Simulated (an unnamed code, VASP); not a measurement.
This is a calculation of CsBr for VASP 6.6.1.

INCAR

```
SYSTEM = CsBr
ALGO = Normal ; EDIFF = 1E-6
ENCUT = 500 ; GGA = PE
GGA_COMPAT = .FALSE. ; ISIF = 2
ISMEAR = -1 ; LASPH = .TRUE.
LCHARG = .TRUE. ; LELF = .TRUE.
LREAL = .FALSE. ; LVHAR = .TRUE.
LWAVE = .FALSE. ; NBANDS = 15
NELM = 120 ; PREC = Accurate
SIGMA = 0.05
```

File KPOINTS:

```
k-points
0
G
  6 6 6
  0 0 0
```

Contents of POSCAR:

```
CsBr
1.0
    4.2671606992      0.0000000000      0.0000000000
    0.0000000000      4.2671606992      0.0000000000
    0.0000000000      0.0000000000      4.2671606992
Cs Br
1 1
Direct
    0.0000000000      0.0000000000      0.0000000000
    0.5000000000      0.5000000000      0.5000000000
```

Potentials or basis: VASP PAW PBE potentials, release 64 (Cs_sv, Br).

Run with:

```sh
$ cat potpaw_PBE.64/Cs_sv/POTCAR potpaw_PBE.64/Br/POTCAR > POTCAR
$ mpirun -np 1 vasp_std > vasp.out
```

Task: Set up the same calculation for the unnamed code. Potentials there: all-electron LAPW, scalar-relativistic.

Result: As run (the cutoff follows the program's own potentials):

Contents of input.yaml:

```yaml
crystal:
  lattice:
    - [4.2671606992, 0.0, 0.0]
    - [0.0, 4.2671606992, 0.0]
    - [0.0, 0.0, 4.2671606992]
  atoms:
    - { symbol: Cs, position: [0.0, 0.0, 0.0] }
    - { symbol: Br, position: [0.5, 0.5, 0.5] }
kpoints:
  mp_grid: { grid: [6, 6, 6] }
scf:
  occupations: { method: fermi_dirac, width: 0.05 }
hamiltonian:
  xc: pbe
  pseudopotentials: { kind: all_electron, lapw: { basis_error: 0.0005 } }
output:
  forces: true
  stress: true
  eigenvalues: true
```

Potentials or basis: all-electron LAPW, scalar-relativistic.

Run with:

```sh
$ dft run input.yaml --threads 1 --pin off --max-ram 3072MiB --backend cpu --events-out ev --progress --plain --runs-dir out
```

Both were run:

|  | VASP | unnamed code | unnamed code less VASP |
| --- | --- | --- | --- |
| gap on the k mesh at the Fermi level (eV) | 4.57 | 4.58 | +0.011 |
| least direct gap on the mesh (eV) | 4.57 | 4.58 | +0.011 |
| pressure (GPa) | 1.3 | 1.3 | -0.05 |

The unnamed code ran all-electron here, and VASP with PAW potentials.

Neither program's run includes spin-orbit coupling.

Run times:

|  | VASP | unnamed code |
| --- | --- | --- |
| wall time | not given | 8.3 s |
| run on | 1 core | 1 thread |
| processor | AMD EPYC 9R45 (Zen 5) | AMD EPYC 7R43 (Zen 3) |
| launch command | `mpirun -np 1 vasp_std > vasp.out` | `dft run input.yaml --threads 1 --pin off --max-ram 3072MiB --backend cpu --events-out ev --progress --plain --runs-dir out` |

Each time is that of a single run on a host shared with other jobs, which can slow it. A run may also have computed things that aren't shown. The unnamed code was a development build.
